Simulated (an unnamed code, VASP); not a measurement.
## Two plane-wave programs on Sn2Te3O

INCAR

```
ALGO = Normal
EDIFF = 1E-7
EDIFFG = -0.04
ENCUT = 600
GGA = PE
GGA_COMPAT = F
IBRION = 2
ISIF = 3
ISMEAR = 0
LASPH = T
LCHARG = F
LREAL = F
LWAVE = F
NELM = 120
NELMIN = 4
NSW = 90
PREC = Accurate
SIGMA = 0.1
```

File KPOINTS:

```
k-points
0
Gamma
  4 4 2
```

The input POSCAR:

```
Sn2Te3O
1.0
    4.1355930800      0.0000000000      0.0000000000
    0.0000000000      4.1355930800      0.0000000000
    0.0000000000      0.0000000000      8.7798073500
Sn Te O
2 3 1
Direct
    0.5000000000      0.5000000000      0.7286009800
    0.0000000000      0.0000000000      0.2702390000
    0.5000000000      0.0000000000      0.9985610200
    0.0000000000      0.5000000000      0.9985610200
    0.5000000000      0.5000000000      0.3788870000
    0.0000000000      0.0000000000      0.6251500200
```

Input for the unnamed code:

```yaml
crystal:
  lattice:
    - [4.13559308, 0.0, 0.0]
    - [0.0, 4.13559308, 0.0]
    - [0.0, 0.0, 8.77980735]
  atoms:
    - { symbol: Sn, position: [0.5, 0.5, 0.72860098] }
    - { symbol: Sn, position: [0.0, 0.0, 0.270239] }
    - { symbol: Te, position: [0.5, 0.0, 0.99856102] }
    - { symbol: Te, position: [0.0, 0.5, 0.99856102] }
    - { symbol: Te, position: [0.5, 0.5, 0.378887] }
    - { symbol: O, position: [0.0, 0.0, 0.62515002] }
basis:
  ecutwfc: 420
kpoints:
  mp_grid: { grid: [4, 4, 2] }
hamiltonian:
  xc: pbe
scf:
  occupations: { method: gaussian, width: 0.1 }
  lower_state_search: "off"
output:
  forces: true
  stress: true
  eigenvalues: true
relax:
  adjacent_minimum: "off"
  f_tol: 0.04
  max_steps: 70
  cell: { stress_tol: 0.4 }
```

Change from the starting cell: species swapped into the Zr2As3S type (P4mm, No. 99).

Alike in both runs: task relaxation of cell and atoms; functional PBE; k mesh 4 × 4 × 2; occupations gaussian, width 0.1 eV; no spin polarisation.

|  | VASP | unnamed code |
| --- | --- | --- |
| version | VASP 6.6.1 | unnamed code |
| potentials or method | VASP PAW PBE potentials, release 64 (Sn_d, Te, O), cutoff 600 eV | scalar-relativistic, plane waves, PAW |
| valence electrons in the cell | 52 | 82 |

```csv
,VASP,unnamed code,unnamed code less VASP
"gap on the k mesh at the Fermi level, each at its own relaxed structure (eV)",none,none,-
relaxed volume (Å³/atom),30.01,30.75,+0.742
relaxed cell length with the largest relative difference (Å),9.851,10.071,+0.2202
```

A gap of «none» marks a metal or a gap that the smearing closes. VASP's potentials hold 52 valence electrons a cell and the unnamed code's 82, so a difference there can come from the potentials and not from the codes.

The k mesh is coarse, so the values compare programs but aren't converged. Neither program's run includes spin-orbit coupling. Noted on VASP's run: the volume moved by over 15 %.

How long it took:

- unnamed code: 62 s of wall time on 1 thread of an AMD EPYC 9R45 (Zen 5), started by `dft run input.yaml --threads 1 --pin off --max-ram 2560MiB --backend cpu --events-out ev --progress --plain --runs-dir out`.

Each run was timed once on a host shared with other jobs, which can slow it. The unnamed code's time covers its whole relaxation, of 17 steps. The unnamed code was a development build. These times show the scale of the cost.
